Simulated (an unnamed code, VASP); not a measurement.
One calculation of Na2H3, two programs

File INCAR:

```
SYSTEM = Na2H3
PREC = Accurate
ENCUT = 520
EDIFF = 1E-6
ISMEAR = 0
SIGMA = 0.1
LREAL = .FALSE.
LASPH = .TRUE.
NELM = 60
ALGO = Normal
ISIF = 2
LWAVE = .FALSE.
LCHARG = .TRUE.
GGA = PE
LELF = .TRUE.
LVHAR = .TRUE.
NBANDS = 16
```

File KPOINTS:

```
Automatic mesh
0
G
  6 6 6
  0 0 0
```

POSCAR

```
Na2H3
1.0
    1.5559169918      0.8983090940      7.2124645045
   -1.5559169918      0.8983090940      7.2124645045
    0.0000000000     -1.7966181880      7.2124645045
Na H
2 3
Direct
    0.4000000000      0.4000000000      0.4000000000
    0.6000000000      0.6000000000      0.6000000000
    0.0000000000      0.0000000000      0.0000000000
    0.2095000000      0.2095000000      0.2095000000
    0.7905000000      0.7905000000      0.7905000000
```

Input for the unnamed code:

```yaml
crystal:
  lattice:
    - [1.5559169918, 0.898309094, 7.2124645045]
    - [-1.5559169918, 0.898309094, 7.2124645045]
    - [0.0, -1.796618188, 7.2124645045]
  atoms:
    - { symbol: Na, position: [0.4, 0.4, 0.4] }
    - { symbol: Na, position: [0.6, 0.6, 0.6] }
    - { symbol: H, position: [0.0, 0.0, 0.0] }
    - { symbol: H, position: [0.2095, 0.2095, 0.2095] }
    - { symbol: H, position: [0.7905, 0.7905, 0.7905] }
basis:
  ecutwfc: 420
kpoints:
  mp_grid: { grid: [6, 6, 6] }
hamiltonian:
  xc: pbe
scf:
  occupations: { method: gaussian, width: 0.1 }
  lower_state_search: "off"
output:
  forces: true
  stress: true
  eigenvalues: true
```

Alike in both runs: task single point; functional PBE; k mesh 6 × 6 × 6; occupations gaussian, width 0.1 eV; no spin polarisation.

```csv
,VASP,unnamed code
version,VASP 6.6.1,unnamed code
potentials or method,"VASP PAW PBE potentials, release 64 (Na_pv, H)","scalar-relativistic, plane waves, PAW"
plane-wave cutoff (eV),520,420
valence electrons in the cell,17,21
```

|  | VASP | unnamed code | unnamed code less VASP |
| --- | --- | --- | --- |
| gap on the k mesh at the Fermi level (eV) | none | none | - |
| pressure (GPa) | 4.0 | 4.0 | +0.03 |
| traceless stress, the component that is largest in VASP (GPa) | -5.41 | -5.39 | +0.013 |
| rms of the force components (eV/Å) | 0.122 | 0.121 | -0.0014 |

Atom by atom the forces differ by 0.002 eV/Å (rms over components). A gap of «none» marks a metal or a gap that the smearing closes. With one functional, cell and mesh, what is left measures potentials, basis and numerics. VASP's potentials hold 17 valence electrons a cell and the unnamed code's 21, so a difference there can come from the potentials and not from the codes.

The k mesh is coarse, so the values compare programs but aren't converged.

Cost of the runs:

- unnamed code: 2.8 s of wall time on 1 thread of an Intel Xeon Platinum 8259CL (Skylake/Cascade Lake), started by `dft run input.yaml --threads 1 --pin off --max-ram 2560MiB --backend cpu --events-out ev --progress --plain --runs-dir out`.

Each run was timed once on a host shared with other jobs, which can slow it. A run may also have computed things that aren't shown. The unnamed code was a development build.
